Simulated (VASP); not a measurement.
# TiS2 in VASP: single point with PBEsol+D4

Aim: the single point of TiS2 with PBEsol+D4.

Everything below comes from runs of VASP 6.6.1. Logs are shortened: lines on timing, memory, paths and dates and some standing lists are left out, and cuts for length are marked.

## (1) The cell of the first run

The cell holds a slab with vacuum, 3 atoms: a = 3.402 Å, b = 3.402 Å, c = 24.700 Å, α = 90.00°, β = 90.00°, γ = 120.00°.

## (2) Single point, PBEsol+D4

The input, INCAR:

```
ALGO = Normal ; DIPOL = 0.5 0.5 0.634
EDIFF = 1E-6 ; ENCUT = 400
GGA = PS ; GGA_COMPAT = False
IDIPOL = 3 ; ISIF = 2
ISMEAR = 0 ; IVDW = 13
LASPH = True ; LCHARG = False
LDIPOL = True ; LREAL = False
LWAVE = False ; NBANDS = 19
NELM = 120 ; NELMDL = -8
PREC = Accurate ; SIGMA = 0.04
```

The input, KPOINTS:

```
k-points
0
Gamma
  12 12 1
```

The input, POSCAR:

```
TiS2
1.0
    3.4015266081      0.0000000000      0.0000000000
   -1.7007633041      2.9458084543      0.0000000000
    0.0000000000      0.0000000000     24.7000000000
S Ti
2 1
Direct
    0.3333333333      0.6666666667      0.5772994604
    0.0000000000      0.0000000000      0.6907817377
    0.6666666667      0.3333333333      0.6344852725
```

Potentials or basis: VASP PAW PBE potentials, release 64 (S, Ti_sv).

The run is started by

```bash
$ cat potpaw_PBE.64/S/POTCAR potpaw_PBE.64/Ti_sv/POTCAR > POTCAR
$ mpirun -np 1 vasp_std > vasp.out
```

OUTCAR:

```text
EDIFF = 1E-6
   ENCUT = 400
   GGA = PS
   ISIF = 2
   ISMEAR = 0
   IVDW = 13
   LASPH = True
   LREAL = False
   NELM = 120
   NELMDL = -8
   PREC = Accurate

 ion  position               nearest neighbor table
   1  0.333  0.667  0.577-   3 2.42   3 2.42   3 2.42
   2  0.000  0.000  0.691-   3 2.41   3 2.41   3 2.41
   3  0.667  0.333  0.634-   2 2.41   2 2.41   2 2.41   1 2.42   1 2.42   1 2.42

  LATTYP: Found a hexagonal cell.
 ALAT       =     3.4015266081
 C/A-ratio  =     7.2614454760

  Lattice vectors:

 A1 = (   3.4015266081,   0.0000000000,   0.0000000000)
 A2 = (  -1.7007633041,   2.9458084543,   0.0000000000)
 A3 = (   0.0000000000,   0.0000000000,  24.7000000000)

Analysis of symmetry for initial positions (statically):
=====================================================================
 Subroutine PRICEL returns:
 Original cell was already a primitive cell.

 Routine SETGRP: Setting up the symmetry group for a
 hexagonal supercell.

 Subroutine GETGRP returns: Found  6 space group operations
 (whereof  6 operations were pure point group operations)
 out of a pool of 24 trial point group operations.

The static configuration has the point symmetry C_3v.

Analysis of symmetry for dynamics (positions and initial velocities):
=====================================================================
 Subroutine PRICEL returns:
 Original cell was already a primitive cell.

 Routine SETGRP: Setting up the symmetry group for a
 hexagonal supercell.

 Subroutine GETGRP returns: Found  6 space group operations
 (whereof  6 operations were pure point group operations)
 out of a pool of 24 trial point group operations.

The dynamic configuration has the point symmetry C_3v.

 Subroutine INISYM returns: Found  6 space group operations
 (whereof  6 operations are pure point group operations),
 and found     1 'primitive' translations

----------------------------------------------------------------------------------------

                                     Primitive cell

  volume of cell :     247.5001

  direct lattice vectors                    reciprocal lattice vectors
     3.401526608  0.000000000  0.000000000     0.293985647  0.169732692  0.000000000
    -1.700763304  2.945808454  0.000000000     0.000000000  0.339465385  0.000000000
     0.000000000  0.000000000 24.700000000     0.000000000  0.000000000  0.040485830

  length of vectors
     3.401526608  3.401526608 24.700000000     0.339465385  0.339465385  0.040485830

  position of ions in fractional coordinates (direct lattice)
     0.333333333  0.666666667  0.577299460
     0.000000000  0.000000000  0.690781738
     0.666666667  0.333333333  0.634485273

  ion indices of the primitive-cell ions
   primitive index   ion index
                 1           1
                 2           2
                 3           3

----------------------------------------------------------------------------------------

 KPOINTS: k-points

Automatic generation of k-mesh.
 Grid dimensions read from file:
 generate k-points for:   12   12    1

 Generating k-lattice:

  Cartesian coordinates                     Fractional coordinates (reciprocal lattice)
     0.024498804  0.014144391  0.000000000     0.083333333  0.000000000  0.000000000
     0.000000000  0.028288782  0.000000000     0.000000000  0.083333333  0.000000000
     0.000000000  0.000000000  0.040485830     0.000000000  0.000000000  1.000000000

  Length of vectors
     0.028288782  0.028288782  0.040485830

  Shift w.r.t. Gamma in fractional coordinates (k-lattice)
     0.000000000  0.000000000  0.000000000

 Subroutine IBZKPT returns following result:
 ===========================================

 Found     19 irreducible k-points:

 Following reciprocal coordinates:
            Coordinates               Weight
  0.000000  0.000000  0.000000      1.000000
  0.083333 -0.000000  0.000000      6.000000
  0.166667  0.000000  0.000000      6.000000
  0.250000 -0.000000  0.000000      6.000000
  0.333333  0.000000  0.000000      6.000000
  0.416667  0.000000  0.000000      6.000000
[... 11 lines left out ...]
  0.333333  0.250000  0.000000     12.000000
  0.333333  0.333333  0.000000      2.000000
   k-points           NKPTS =     19   k-points in BZ     NKDIM =     19   number of bands    NBANDS=     19
   number of dos      NEDOS =    301   number of ions     NIONS =      3
   total plane-waves  NPLWV =  93312
   dimension x,y,z NGX =    24 NGY =   24 NGZ =  162
   dimension x,y,z NGXF=    48 NGYF=   48 NGZF=  324
   ions per type =               2   1
   NGX,Y,Z   is equivalent  to a cutoff of  11.73, 11.73, 10.90 a.u.
   NGXF,Y,Z  is equivalent  to a cutoff of  23.46, 23.46, 21.81 a.u.
 SYSTEM =  unknown system
   PREC   = accura    normal or accurate (medium, high low for compatibility)
   ISTART =      0    job   : 0-new  1-cont  2-samecut
   ICHARG =      2    charge: 1-file 2-atom 10-const
   ISPIN  =      1    spin polarized calculation?
   LNONCOLLINEAR =      F non collinear calculations
   LSORBIT =      F    spin-orbit coupling
   LASPH  =      T    aspherical Exc in radial PAW
   ENCUT  =  400.0 eV  29.40 Ry    5.42 a.u.   5.55  5.55 40.28*2*pi/ulx,y,z
   NELM   =    120;   NELMIN=  2; NELMDL= -8     # of ELM steps
   EDIFF  = 0.1E-05   stopping-criterion for ELM
   LREAL  =      F    real-space projection
   EDIFFG = 0.1E-04   stopping-criterion for IOM
   NSW    =      0    number of steps for IOM
   IBRION =     -1    ionic relax: 0-MD 1-quasi-New 2-CG
   NFREE  =      0    steps in history (QN), initial steepest desc. (CG)
   ISIF   =      2    stress and relaxation
   ISYM   =      2    0-nonsym 1-usesym 2-fastsym
   POTIM  = 0.5000    time-step for ionic-motion
   TEBEG  =    0.0;   TEEND  =   0.0 temperature during run
   PSTRESS=    0.0 pullay stress
   NELECT =      24.0000    total number of electrons
   NUPDOWN=      -1.0000    fix difference up-down
   EMIN   =  10.00;   EMAX   =-10.00  energy-range for DOS
   EFERMI =   0.00;   METHOD = LEGACY
   ISMEAR =     0;   SIGMA  =   0.04  broadening in eV -4-tet -1-fermi 0-gaus
   EFERMI_NEDOS =   21; number of points for ismear=-14 and -15
   IALGO  =     38    algorithm
   IMIX   =      4    mixing-type and parameters
     AMIX     =   0.40;   BMIX     =  1.00
     AMIX_MAG =   1.60;   BMIX_MAG =  1.00
  volume/ion in A,a.u.               =      82.50       556.74
  Fermi-wavevector in a.u.,A,eV,Ry     =   0.752119  1.421300  7.696593  0.565684
  Thomas-Fermi vector in A             =   1.849257
   LORBIT       =      0    0 simple, 1 ext, 2 COOP (PROOUT), +10 PAW based schemes
   GGA     = PS    functional components
   LHFCALC =     F    Hartree Fock is set to
   AEXX    =    0.0000 exact exchange contribution
   IVDW    =    13    specifies the selected vdW correction
   LEPSILON=     F    determine dielectric tensor
   LRPA    =     F    only Hartree local field effects (RPA)
 non-spin polarized calculation
 Gauss-broadening in eV      SIGMA  =   0.04
  energy-cutoff  :      400.00
  volume of cell :      247.50
 maximum number of plane-waves:      4565
 NGX is ok and might be reduce to    24
   NGX = 11   NGY = 11   NGZ = 81

 number of electron      24.0000010 magnetization

 dipolmoment           0.000000      0.000000     -0.003297 electrons x Angstroem

 Free energy of the ion-electron system (eV)
  ---------------------------------------------------
  ext. energy  EPLUGINS =         0.00000000
  ---------------------------------------------------
  free energy    TOTEN  =       -21.05669251 eV

  energy without entropy =      -21.05586012  energy(sigma->0) =      -21.05627632

 E-fermi :  -3.1572     XC(G=0):  -2.7603

 val. band max:       -3.5838572465   @ k =   0.0833  -0.0000   0.0000
 cond. band min:      -3.1570262849   @ k =   0.0000   0.0000   0.0000
 fundamental gap:      0.4268309615
 Fermi energy:        -3.1572121344

 k-point     1 :       0.0000    0.0000    0.0000
  band No.  band energies     occupation
      1     -60.6115      2.00000
      2     -36.9609      2.00000
      3     -36.9009      2.00000
      4     -36.9009      2.00000
      5     -16.7909      2.00000
      6     -15.5017      2.00000
[... 11 lines left out ...]
     18       2.0907      0.00000
     19       2.3145      0.00000

 k-point     2 :       0.0833   -0.0000    0.0000
  band No.  band energies     occupation
      1     -60.6107      2.00000
      2     -36.9591      2.00000
      3     -36.9102      2.00000
      4     -36.9030      2.00000
      5     -16.7083      2.00000
      6     -15.4762      2.00000
[... 11 lines left out ...]
     18       2.2432      0.00000
     19       2.4401      0.00000

 k-point     3 :       0.1667    0.0000    0.0000
  band No.  band energies     occupation
      1     -60.6083      2.00000
      2     -36.9542      2.00000
      3     -36.9355      2.00000
      4     -36.9088      2.00000
      5     -16.4719      2.00000
      6     -15.4055      2.00000
[... 11 lines left out ...]
     18       2.6317      0.00000
     19       2.7969      0.00000

 k-point     4 :       0.2500   -0.0000    0.0000
  band No.  band energies     occupation
      1     -60.6049      2.00000
      2     -36.9702      2.00000
      3     -36.9471      2.00000
      4     -36.9166      2.00000
      5     -16.1193      2.00000
      6     -15.3056      2.00000
[... 297 lines left out ...]
     18       4.2564      0.00000
     19       4.5284      0.00000

 k-point    18 :       0.3333    0.2500    0.0000
  band No.  band energies     occupation
      1     -60.5972      2.00000
      2     -37.0130      2.00000
      3     -36.9732      2.00000
      4     -36.9311      2.00000
      5     -15.1148      2.00000
      6     -15.0289      2.00000
[... 11 lines left out ...]
     18       4.4270      0.00000
     19       4.6784      0.00000

 k-point    19 :       0.3333    0.3333    0.0000
  band No.  band energies     occupation
      1     -60.5968      2.00000
      2     -36.9963      2.00000
      3     -36.9955      2.00000
      4     -36.9302      2.00000
      5     -15.0649      2.00000
      6     -14.9969      2.00000
[... 11 lines left out ...]
     18       4.5087      0.00000
     19       5.1172      0.00000

------------------------ aborting loop because EDIFF is reached ----------------------------------------

 vacuum level on the upper side and lower side of the slab       (xc-potential included)        -0.042         0.017

  DFT-D4 for vdW energy calculation

  Edisp (eV):   -0.32913

  FORCE on cell =-STRESS in cart. coord.  units (eV):
  Direction    XX          YY          ZZ          XY          YZ          ZX
  --------------------------------------------------------------------------------------
  -------------------------------------------------------------------------------------
  Total      -1.17216    -1.17216    -0.14408     0.00000     0.00000     0.00000
  in kB      -7.58791    -7.58791    -0.93270     0.00000     0.00000     0.00000
  external pressure =       -5.37 kB  Pullay stress =        0.00 kB

 VOLUME and BASIS-vectors are now :
 -----------------------------------------------------------------------------
  energy-cutoff  :      400.00
  volume of cell :      247.50
      direct lattice vectors                 reciprocal lattice vectors
     3.401526608  0.000000000  0.000000000     0.293985647  0.169732692  0.000000000
    -1.700763304  2.945808454  0.000000000     0.000000000  0.339465385  0.000000000
     0.000000000  0.000000000 24.700000000     0.000000000  0.000000000  0.040485830

 POSITION                                       TOTAL-FORCE (eV/Angst)
 -----------------------------------------------------------------------------------
     -0.00000      1.96387     14.25930        -0.000000      0.000000      0.096624
      0.00000      0.00000     17.06231         0.000000      0.000000      0.058752
      1.70076      0.98194     15.67179         0.000000     -0.000000     -0.155376
 -----------------------------------------------------------------------------------
    total drift:                               -0.000000      0.000000     -0.000480

  FREE ENERGIE OF THE ION-ELECTRON SYSTEM (eV)
  ---------------------------------------------------
  free  energy   TOTEN  =       -21.3858223412 eV

  energy  without entropy=      -21.3849899524  energy(sigma->0) =      -21.38540615

 vacuum level on the upper side and lower side of the slab         2.540         2.600
```

Wall time 1.9 min (1 thread of Intel Xeon 8259CL, shared host); peak memory 0.31 GiB.

Results:

```yaml
Free_energy: -21.3858 eV
Largest_force: 0.155 eV/Å
Band_gap_on_the_k_mesh: 0.01 eV (least direct gap 0.38 eV)
Dispersion_energy_per_atom: -0.110 eV
```

Forces in eV/Å, atoms in the order of the input:
```
S    0.000  0.000  0.097
S    0.000  0.000  0.059
Ti   0.000  0.000 -0.155
```

Caveat: the smearing spreads over this small gap; the PAW data sets were made with another functional, which shifts forces and pressure a little.

The gap in the log of VASP goes by the Fermi energy; the results here count the filled bands.